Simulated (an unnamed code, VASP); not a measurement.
Two plane-wave programs on Hf2CO2

The input INCAR:

```
SYSTEM = Hf2CO2
PREC = Accurate
ENCUT = 520
EDIFF = 1E-6
ISMEAR = 0
SIGMA = 0.04
LREAL = .False.
LASPH = .True.
NELM = 120
ALGO = Normal
ISIF = 2
LWAVE = .False.
LCHARG = .False.
LDIPOL = .True.
IDIPOL = 3
DIPOL = 0.5 0.5 0.621
GGA = PS
IVDW = 13
NBANDS = 26
GGA_COMPAT = .False.
NELMDL = -8
```

File KPOINTS:

```
Automatic mesh
0
Gamma
  12 12 1
  0 0 0
```

The input POSCAR:

```
Hf2CO2
1.0
    3.2432751196      0.0000000000      0.0000000000
   -1.6216375598      2.8087586450      0.0000000000
    0.0000000000      0.0000000000     26.1400000000
O Hf C
2 2 1
Direct
    0.3333333333      0.6666666667      0.5332280081
    0.0000000000      0.0000000000      0.7082950833
    0.0000000000      0.0000000000      0.5684473980
    0.3333333333      0.6666666667      0.6728860747
    0.6666666667      0.3333333333      0.6206556109
```

Input for the unnamed code:

```yaml
crystal:
  lattice:
    - [3.2432751196, 0.0, 0.0]
    - [-1.6216375598, 2.808758645, 0.0]
    - [0.0, 0.0, 26.14]
  atoms:
    - { symbol: O, position: [0.3333333333, 0.6666666667, 0.5332280081] }
    - { symbol: Hf, position: [0.0, 0.0, 0.568447398] }
    - { symbol: C, position: [0.6666666667, 0.3333333333, 0.6206556109] }
    - { symbol: Hf, position: [0.3333333333, 0.6666666667, 0.6728860747] }
    - { symbol: O, position: [0.0, 0.0, 0.7082950833] }
basis:
  ecutwfc: 420
kpoints:
  mp_grid: { grid: [12, 12, 1] }
hamiltonian:
  xc: pbesol
  dispersion: d4
  pseudopotentials: { kind: paw, paw: { folder: soft_1 } }
scf:
  occupations: { method: gaussian, width: 0.04 }
  n_extra_bands: 7
  max_iter: 160
output:
  forces: true
  eigenvalues: true
  write_density: true
  write_potential: true
  elf: true
  volumetric_format: npy
efield:
  axis: 3
  dipole_correction: true
```

Alike in both runs: task single point; functional PBEsol; dispersion D4; k mesh 12 × 12 × 1; occupations gaussian, width 0.04 eV; no spin polarisation.

|  | VASP | unnamed code |
| --- | --- | --- |
| version | VASP 6.6.1 | unnamed code |
| potentials or method | VASP PAW PBE potentials, release 64 (O, Hf_pv, C), cutoff 520 eV | scalar-relativistic, plane waves, PAW |
| valence electrons in the cell | 36 | 68 |

|  | VASP | unnamed code | unnamed code less VASP |
| --- | --- | --- | --- |
| gap on the k mesh at the Fermi level (eV) | 0.97 | 0.94 | -0.038 |
| least direct gap on the mesh (eV) | 2.13 | 2.11 | -0.013 |
| rms of the force components (eV/Å) | 0.062 | 0.022 | -0.0395 |

VASP's potentials were made for PBE, not for PBEsol, and the unnamed code warns of the same on its side. VASP's potentials hold 36 valence electrons a cell and the unnamed code's 68, so a difference there can come from the potentials and not from the codes. The unnamed code's warnings: xc potential rough in thin density.

Spin-orbit coupling is off throughout.

Time and hardware:

|  | unnamed code | VASP |
| --- | --- | --- |
| wall time | 7.8 s | not given |
| run on | 2 threads | 1 core |
| processor | Intel Xeon 6975P-C (Granite Rapids) | Intel Xeon 8259CL |
| launch command | `dft run input.yaml --threads 2 --pin off --max-ram 5120MiB --backend cpu --events-out ev --progress --plain --runs-dir out` | `mpirun -np 1 vasp_std > vasp.out` |

Each time is that of a single run on a host shared with other jobs, which can slow it. A time includes anything else that the run computed. The unnamed code was a development build. These times show the scale of the cost.
